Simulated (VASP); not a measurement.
# Pd (Cm) in VASP: single point with PBE

Aim: the single point of Pd with PBE.

All numbers are computed with VASP 6.6.1; they aren't measurements. Logs are shortened: lines on timing, memory, paths and dates and some standing lists are left out, and cuts for length are marked.

### 1 The cell of the first run

It takes space group Cm (No. 8, monoclinic). The conventional cell has a = 4.815 Å, b = 2.780 Å, c = 9.179 Å, α = 90.00°, β = 90.00°, γ = 90.00°. Pd (site symmetry m) has 12 Pd at 2.78 to 2.95 Å within 3.7 Å. Within 3.4 Å of Pd (site symmetry m) lie 12 Pd at 2.61 to 2.95 Å. Pd (site symmetry m) has 12 Pd at 2.61 to 2.80 Å within 3.4 Å. Within 3.7 Å of Pd (site symmetry m) lie 12 Pd at 2.78 to 2.80 Å.

### 2 Single point, PBE (atom 2 (Pd) moved -0.200 Å towards its neighbour atom 1 (Pd) at 3.946 Å)

INCAR

```
ALGO     = Fast           # electronic algorithm
EDIFF    = 1E-6           # SCF threshold, eV
ENCUT    = 520            # plane-wave cutoff, eV
GGA      = PE             # functional
ISIF     = 2              # what is computed and relaxed
ISMEAR   = 0              # smearing method
LASPH    = T              # aspherical terms in the spheres
LCHARG   = F              # write CHGCAR
LREAL    = F              # projectors in reciprocal space
LWAVE    = F              # write WAVECAR
NBANDS   = 28             # bands
NELM     = 60             # most SCF steps
PREC     = Accurate       # precision mode
SIGMA    = 0.15           # smearing width, eV
```

KPOINTS

```
k-points
0
Gamma
  18 18 6
```

POSCAR

```
Pd
1.0
    2.7797116547      0.0000000000      0.0000000000
   -1.3898558274      2.4073009082      0.0000000000
    0.0000000000      0.0000000000      9.1786947690
Pd
4
Direct
    0.0000000000      0.0000000000      0.0000000000
    0.4009188117      0.7004594059      0.2626722772
    0.0000000000      0.0000000000      0.5000000000
    0.6666666667      0.3333333333      0.7500000000
```

Potentials or basis: VASP PAW PBE potentials, release 64 (Pd).

Started as:

```console
$ cat potpaw_PBE.64/Pd/POTCAR > POTCAR
$ mpirun -np 1 vasp_std > vasp.out
```

OUTCAR:

```text
EDIFF = 1E-6
   ENCUT = 520
   GGA = PE
   ISIF = 2
   ISMEAR = 0
   LASPH = T
   LREAL = F
   NELM = 60
   PREC = Accurate

 ion  position               nearest neighbor table
   1  0.000  0.000  0.000-   4 2.80   4 2.80   4 2.80   2 2.81   2 2.95   2 2.95
   2  0.401  0.700  0.263-   3 2.61   3 2.76   3 2.76   1 2.81   1 2.95   1 2.95
   3  0.000  0.000  0.500-   2 2.61   2 2.76   2 2.76   4 2.80   4 2.80   4 2.80
   4  0.667  0.333  0.750-   1 2.80   3 2.80   1 2.80   3 2.80   1 2.80   3 2.80

  LATTYP: Found a hexagonal cell.
 ALAT       =     2.7797116547
 C/A-ratio  =     3.3020312569

  Lattice vectors:

 A1 = (   2.7797116547,   0.0000000000,   0.0000000000)
 A2 = (  -1.3898558274,   2.4073009082,   0.0000000000)
 A3 = (   0.0000000000,   0.0000000000,   9.1786947690)

Analysis of symmetry for initial positions (statically):
=====================================================================
 Subroutine PRICEL returns:
 Original cell was already a primitive cell.

 Routine SETGRP: Setting up the symmetry group for a
 hexagonal supercell.

 Subroutine GETGRP returns: Found  2 space group operations
 (whereof  2 operations were pure point group operations)
 out of a pool of 24 trial point group operations.

The static configuration has the point symmetry C_1h.

Analysis of symmetry for dynamics (positions and initial velocities):
=====================================================================
 Subroutine PRICEL returns:
 Original cell was already a primitive cell.

 Routine SETGRP: Setting up the symmetry group for a
 hexagonal supercell.

 Subroutine GETGRP returns: Found  2 space group operations
 (whereof  2 operations were pure point group operations)
 out of a pool of 24 trial point group operations.

The dynamic configuration has the point symmetry C_1h.

 Subroutine INISYM returns: Found  2 space group operations
 (whereof  2 operations are pure point group operations),
 and found     1 'primitive' translations

----------------------------------------------------------------------------------------

                                     Primitive cell
[... 89 lines left out ...]
   ISPIN  =      1    spin polarized calculation?
   LNONCOLLINEAR =      F non collinear calculations
   LSORBIT =      F    spin-orbit coupling
   LASPH  =      T    aspherical Exc in radial PAW
   ENCUT  =  520.0 eV  38.22 Ry    6.18 a.u.   5.17  5.17 17.07*2*pi/ulx,y,z
   NELM   =     60;   NELMIN=  2; NELMDL= -5     # of ELM steps
   EDIFF  = 0.1E-05   stopping-criterion for ELM
   LREAL  =      F    real-space projection
   EDIFFG = 0.1E-04   stopping-criterion for IOM
   NSW    =      0    number of steps for IOM
   IBRION =     -1    ionic relax: 0-MD 1-quasi-New 2-CG
   NFREE  =      0    steps in history (QN), initial steepest desc. (CG)
   ISIF   =      2    stress and relaxation
   ISYM   =      2    0-nonsym 1-usesym 2-fastsym
   POTIM  = 0.5000    time-step for ionic-motion
   TEBEG  =    0.0;   TEEND  =   0.0 temperature during run
   PSTRESS=    0.0 pullay stress
   NELECT =      40.0000    total number of electrons
   NUPDOWN=      -1.0000    fix difference up-down
   EMIN   =  10.00;   EMAX   =-10.00  energy-range for DOS
   EFERMI =   0.00;   METHOD = LEGACY
   ISMEAR =     0;   SIGMA  =   0.15  broadening in eV -4-tet -1-fermi 0-gaus
   EFERMI_NEDOS =   21; number of points for ismear=-14 and -15
   IALGO  =     68    algorithm
   IMIX   =      4    mixing-type and parameters
     AMIX     =   0.40;   BMIX     =  1.00
     AMIX_MAG =   1.60;   BMIX_MAG =  1.00
  volume/ion in A,a.u.               =      15.36       103.62
  Fermi-wavevector in a.u.,A,eV,Ry     =   1.419029  2.681575 27.397264  2.013642
  Thomas-Fermi vector in A             =   2.540092
   LORBIT       =      0    0 simple, 1 ext, 2 COOP (PROOUT), +10 PAW based schemes
   GGA     = PE    functional components
   LHFCALC =     F    Hartree Fock is set to
   AEXX    =    0.0000 exact exchange contribution
   IVDW    =     0    specifies the selected vdW correction
   LEPSILON=     F    determine dielectric tensor
   LRPA    =     F    only Hartree local field effects (RPA)
 non-spin polarized calculation
 RMM-DIIS sequential band-by-band and
 Gauss-broadening in eV      SIGMA  =   0.15
  energy-cutoff  :      520.00
  volume of cell :       61.42
 maximum number of plane-waves:      1669
 NGX is ok and might be reduce to    24

 number of electron      40.0000010 magnetization

 Free energy of the ion-electron system (eV)
  ---------------------------------------------------
  ext. energy  EPLUGINS =         0.00000000
  ---------------------------------------------------
  free energy    TOTEN  =       -20.78951724 eV

  energy without entropy =      -20.68139669  energy(sigma->0) =      -20.73545696

 E-fermi :   9.1431     XC(G=0): -12.9294

 val. band max:        9.1431150318   @ k =   0.0000   0.3333   0.1667
 cond. band min:       9.1432563331   @ k =  -0.1111   0.3889   0.3333
 fundamental gap:      0.0001413013
 Fermi energy:         9.1431445834

 k-point     1 :       0.0000    0.0000    0.0000
  band No.  band energies     occupation
      1       2.2781      2.00000
      2       3.8553      2.00000
      3       3.9240      2.00000
      4       4.1292      2.00000
      5       6.2798      2.00000
      6       6.3405      2.00000
[... 733 lines left out ...]
     27      23.8753      0.00000
     28      25.5300      0.00000

 [... further k-points ...]

------------------------ aborting loop because EDIFF is reached ----------------------------------------

  FORCE on cell =-STRESS in cart. coord.  units (eV):
  Direction    XX          YY          ZZ          XY          YZ          ZX
  --------------------------------------------------------------------------------------
  -------------------------------------------------------------------------------------
  Total        0.3550153     -0.0255503      0.4890828      0.3295795      0.1263242      0.2188000
  in kB        9.2607605     -0.6664937     12.7579808      8.5972543      3.2952339      5.7075133
  external PRESSURE =       7.1174159 kB  Pullay stress =       0.0000000 kB

 VOLUME and BASIS-vectors are now :
 -----------------------------------------------------------------------------
  energy-cutoff  :      520.00
  volume of cell :       61.42
      direct lattice vectors                 reciprocal lattice vectors
     2.779711655  0.000000000  0.000000000     0.359749544  0.207701496  0.000000000
    -1.389855827  2.407300908  0.000000000     0.000000000  0.415402992  0.000000000
     0.000000000  0.000000000  9.178694769     0.000000000  0.000000000  0.108947952

 POSITION                                       TOTAL-FORCE (eV/Angst)
 -----------------------------------------------------------------------------------
      0.00000      0.00000      0.00000         0.076631      0.044243      0.379115
      0.14090      1.68622      2.41099        -0.246189     -0.142137     -1.059040
      0.00000      0.00000      4.58935         0.201867      0.116548      0.674365
      1.38986      0.80243      6.88402        -0.032309     -0.018654      0.005561
 -----------------------------------------------------------------------------------
    total drift:                                0.000006      0.000003     -0.000017

  FREE ENERGIE OF THE ION-ELECTRON SYSTEM (eV)
  ---------------------------------------------------
  free  energy   TOTEN  =       -20.7895172375 eV

  energy  without entropy=      -20.6813966882  energy(sigma->0) =      -20.73545696
```

OSZICAR:

```text
N       E                     dE             d eps       ncg     rms          rms(c)
DAV:   1     0.260465436691E+03    0.26047E+03   -0.20130E+04 29344   0.139E+03
DAV:   2    -0.150292072578E+02   -0.27549E+03   -0.26274E+03 30764   0.320E+02
DAV:   3    -0.217857114160E+02   -0.67565E+01   -0.66327E+01 33116   0.540E+01
DAV:   4    -0.218458340652E+02   -0.60123E-01   -0.60094E-01 32096   0.499E+00
DAV:   5    -0.218468743209E+02   -0.10403E-02   -0.10402E-02 32272   0.713E-01    0.141E+01
RMM:   6    -0.208328295627E+02    0.10140E+01   -0.27521E+00 29358   0.113E+01    0.694E+00
RMM:   7    -0.209254214614E+02   -0.92592E-01   -0.18673E-01 30530   0.243E+00    0.493E+00
RMM:   8    -0.209272559169E+02   -0.18345E-02   -0.17031E-01 33083   0.249E+00    0.461E+00
RMM:   9    -0.209463693956E+02   -0.19113E-01   -0.13584E-01 32813   0.216E+00    0.386E+00
RMM:  10    -0.207930109576E+02    0.15336E+00   -0.82239E-02 30201   0.177E+00    0.637E-01
RMM:  11    -0.207908023730E+02    0.22086E-02   -0.36700E-03 30581   0.322E-01    0.414E-01
RMM:  12    -0.207896751668E+02    0.11272E-02   -0.37953E-04 31206   0.117E-01    0.151E-01
RMM:  13    -0.207895267054E+02    0.14846E-03   -0.16760E-04 31930   0.691E-02    0.441E-02
RMM:  14    -0.207895174859E+02    0.92195E-05   -0.33335E-05 32026   0.354E-02    0.217E-02
RMM:  15    -0.207895190400E+02   -0.15542E-05   -0.11589E-05 31832   0.213E-02    0.144E-02
RMM:  16    -0.207895172728E+02    0.17672E-05   -0.33080E-06 24235   0.112E-02    0.459E-03
RMM:  17    -0.207895172375E+02    0.35316E-07   -0.84371E-07 18530   0.536E-03
   1 F= -.20789517E+02 E0= -.20735457E+02  d E =-.108121E+00
```

It took 22 min on 1 thread of Intel Xeon Platinum 8259CL at 2.50GHz (Skylake/Cascade Lake), shared host; peak memory 0.71 GiB.

Results:

- Free energy: -20.7895 eV
- Pressure: 0.7 GPa
- Largest force: 1.097 eV/Å
- Band gap on the k mesh: zero (bands 20 and 21 overlap by 0.91 eV)

Forces on the atoms (eV/Å):
```
Pd   0.077  0.044  0.379
Pd  -0.246 -0.142 -1.059
Pd   0.202  0.117  0.674
Pd  -0.032 -0.019  0.006
```

Stress tensor (GPa, compression positive):
```
 0.93  0.86  0.57
 0.86 -0.07  0.33
 0.57  0.33  1.28
```

Caveat: the cell differs from its parent crystal (atom 2 (Pd) moved -0.200 Å towards its neighbour atom 1 (Pd) at 3.946 Å); forces of over 1 eV/Å act on the atoms, so gaps and moduli don't describe the material at rest.
